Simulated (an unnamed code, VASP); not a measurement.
One calculation of MoS2, two programs

The input POSCAR:

```
MoS2
1.0
    3.1838699128      0.0000000000      0.0000000000
   -1.5919349564      2.7573122269      0.0000000000
    0.0000000000      0.0000000000     30.5725179208
Mo S
1 2
Direct
    0.3333333333      0.6666666667      0.2943820337
    0.6666666667      0.3333333333      0.3451609465
    0.6666666667      0.3333333333      0.2436031209
```

The input INCAR.step1:

```
SYSTEM = MoS2
ALGO = Normal
DIPOL = 0.5 0.5 0.294
EDIFF = 1E-5
ENCUT = 520
GGA = PE
IDIPOL = 3
ISIF = 2
ISMEAR = 0
LASPH = .TRUE.
LCHARG = .FALSE.
LDIPOL = .TRUE.
LREAL = .FALSE.
LWAVE = .TRUE.
NBANDS = 20
NELM = 80
PREC = Accurate
SIGMA = 0.01
```

File INCAR.step2:

```
SYSTEM = MoS2
ALGO = Normal
DIPOL = 0.5 0.5 0.294
EDIFF = 1E-6
ENCUT = 520
GGA = PE
HFSCREEN = 0.2079
IDIPOL = 3
ISIF = 2
ISMEAR = 0
ISTART = 1
LASPH = .TRUE.
LCHARG = .FALSE.
LDIPOL = .TRUE.
LHFCALC = .TRUE.
LREAL = .FALSE.
LWAVE = .FALSE.
NBANDS = 20
NELM = 80
PREC = Accurate
PRECFOCK = Normal
SIGMA = 0.01
```

File KPOINTS:

```
k-points
0
G
  6 6 1
  0 0 0
```

Input for the unnamed code:

```yaml
crystal:
  lattice:
    - [3.1838699128, 0.0, 0.0]
    - [-1.5919349564, 2.7573122269, 0.0]
    - [0.0, 0.0, 30.5725179208]
  atoms:
    - { symbol: Mo, position: [0.3333333333, 0.6666666667, 0.2943820337] }
    - { symbol: S, position: [0.6666666667, 0.3333333333, 0.3451609465] }
    - { symbol: S, position: [0.6666666667, 0.3333333333, 0.2436031209] }
  periodic: [true, true, false]
kpoints:
  mp_grid: { grid: [6, 6, 1] }
  band_path:
    path: [[0.0, 0.0, 0.0], [0.5, 0.0, 0.0], [0.3333333333, 0.3333333333, 0.0]]
    npoints: 1
hamiltonian:
  xc: hse06
scf:
  occupations: { method: fixed }
  n_extra_bands: 4
output:
  forces: true
  stress: true
  eigenvalues: true
  write_density: true
  write_potential: true
  elf: true
  volumetric_format: npy
```

Alike in both runs: task single point; functional HSE06; k mesh 6 × 6 × 1; no spin polarisation.

```csv
,VASP,unnamed code
version,VASP 6.6.1,unnamed code
potentials or method,"VASP PAW PBE potentials, release 64 (Mo_sv, S)","plane waves, PAW"
plane-wave cutoff (eV),520,420
occupations,"gaussian, width 0.01 eV",fixed
valence electrons in the cell,26,26
```

VASP gave:

```
gap on the k mesh at the Fermi level (eV) : 2.12
rms of the force components (eV/Å)        : 0.162
```

Problem. Estimate the unnamed code's values.

Solution. gap on the k mesh at the Fermi level (eV): 2.11; rms of the force components (eV/Å): 0.149.

Atom by atom the forces differ by 0.013 eV/Å (rms over components). The unnamed code's warnings: stress exchange threshold loose, stress scf threshold loose.

How long it took:

|  | unnamed code | VASP |
| --- | --- | --- |
| wall time | 15 s | not given |
| run on | 2 threads | 1 core |
| processor | AMD EPYC 7R13 (Zen 3) | Intel Xeon Platinum 8259CL (Skylake/Cascade Lake) |
| GPUs | 1 NVIDIA H100 GPU | none |
| launch command | not recorded | `mpirun -np 1 vasp_std > vasp.out` |

Each run was timed once on a host shared with other jobs, which can slow it. A run may also have computed things that aren't shown. The unnamed code was a development build. These times show the scale of the cost.
